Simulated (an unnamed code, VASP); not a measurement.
MgZn4O: VASP beside the unnamed code

File INCAR:

```
SYSTEM = MgZn4O
PREC     = Accurate       ! precision mode
ENCUT    = 840            ! plane-wave cutoff, eV
EDIFF    = 1E-7           ! SCF threshold, eV
ISMEAR   = 0              ! smearing method
SIGMA    = 0.2            ! smearing width, eV
LREAL    = .FALSE.        ! projectors in reciprocal space
LASPH    = .TRUE.         ! aspherical terms in the spheres
NELM     = 120            ! most SCF steps
ALGO     = Normal         ! electronic algorithm
ISIF     = 3              ! what is computed and relaxed
LWAVE    = .FALSE.        ! write WAVECAR
LCHARG   = .FALSE.        ! write CHGCAR
GGA      = PE             ! functional
IBRION   = 2              ! ionic algorithm
NSW      = 36             ! ionic steps
EDIFFG   = -0.08          ! ionic threshold
GGA_COMPAT= .FALSE.      
NELMIN   = 4
```

File KPOINTS:

```
Automatic mesh
0
G
  4 4 4
  0 0 0
```

The input POSCAR:

```
MgZn4O
1.0
   -2.6580845200      2.6580845200      3.5209605600
    2.6580845200     -2.6580845200      3.5209605600
    2.6580845200      2.6580845200     -3.5209605600
Mg Zn O
1 4 1
Direct
    0.5000000000      0.5000000000      0.0000000000
    0.3702849700      0.8702849700      0.5000000000
    0.8702849700      0.3702849700      0.5000000000
    0.6297150300      0.1297150300      0.5000000000
    0.1297150300      0.6297150300      0.5000000000
    0.0000000000      0.0000000000      0.0000000000
```

Input for the unnamed code:

```yaml
crystal:
  lattice:
    - [-2.65808452, 2.65808452, 3.52096056]
    - [2.65808452, -2.65808452, 3.52096056]
    - [2.65808452, 2.65808452, -3.52096056]
  atoms:
    - { symbol: Mg, position: [0.5, 0.5, 0.0] }
    - { symbol: Zn, position: [0.37028497, 0.87028497, 0.5] }
    - { symbol: Zn, position: [0.87028497, 0.37028497, 0.5] }
    - { symbol: Zn, position: [0.62971503, 0.12971503, 0.5] }
    - { symbol: Zn, position: [0.12971503, 0.62971503, 0.5] }
    - { symbol: O, position: [0.0, 0.0, 0.0] }
basis:
  ecutwfc: 420
kpoints:
  mp_grid: { grid: [4, 4, 4] }
hamiltonian:
  xc: pbe
scf:
  occupations: { method: gaussian, width: 0.2 }
  lower_state_search: "off"
output:
  forces: true
  stress: true
  eigenvalues: true
relax:
  adjacent_minimum: "off"
  f_tol: 0.08
  max_steps: 16
  cell: { stress_tol: 0.8 }
```

Alike in both runs: task relaxation of cell and atoms; functional PBE; k mesh 4 × 4 × 4; occupations gaussian, width 0.2 eV; no spin polarisation.

```csv
,VASP,unnamed code
version,VASP 6.6.1,unnamed code
potentials or method,"VASP PAW PBE potentials, release 64 (Mg_sv, Zn, O)","scalar-relativistic, plane waves, PAW"
plane-wave cutoff (eV),840,420
valence electrons in the cell,64,64
```

|  | VASP | unnamed code | unnamed code less VASP |
| --- | --- | --- | --- |
| gap on the k mesh at the Fermi level, each at its own relaxed structure (eV) | none | none | - |
| relaxed volume (Å³/atom) | 17.74 | 17.48 | -0.255 |
| relaxed length of the cell vector where the two differ most in proportion (Å) | 6.023 | 6.149 | +0.1253 |

A gap of «none» marks a metal or a gap that the smearing closes.

The k mesh is coarse, so the values compare programs but aren't converged.

Run times:

|  | VASP | unnamed code |
| --- | --- | --- |
| wall time | not given | 160 s |
| run on | 1 core | 1 thread |
| processor | AMD EPYC 9R45 (Zen 5) | Intel Xeon at 2.5 GHz (Skylake/Cascade Lake) |
| launch command | `mpirun -np 1 vasp_std > vasp.out` | `dft run input.yaml --threads 1 --pin off --max-ram 2560MiB --backend cpu --events-out ev --progress --plain --runs-dir out` |

Each time is that of a single run on a host shared with other jobs, which can slow it. The unnamed code's time covers its whole relaxation, of 17 steps. The unnamed code was a development build. These times show the scale of the cost.
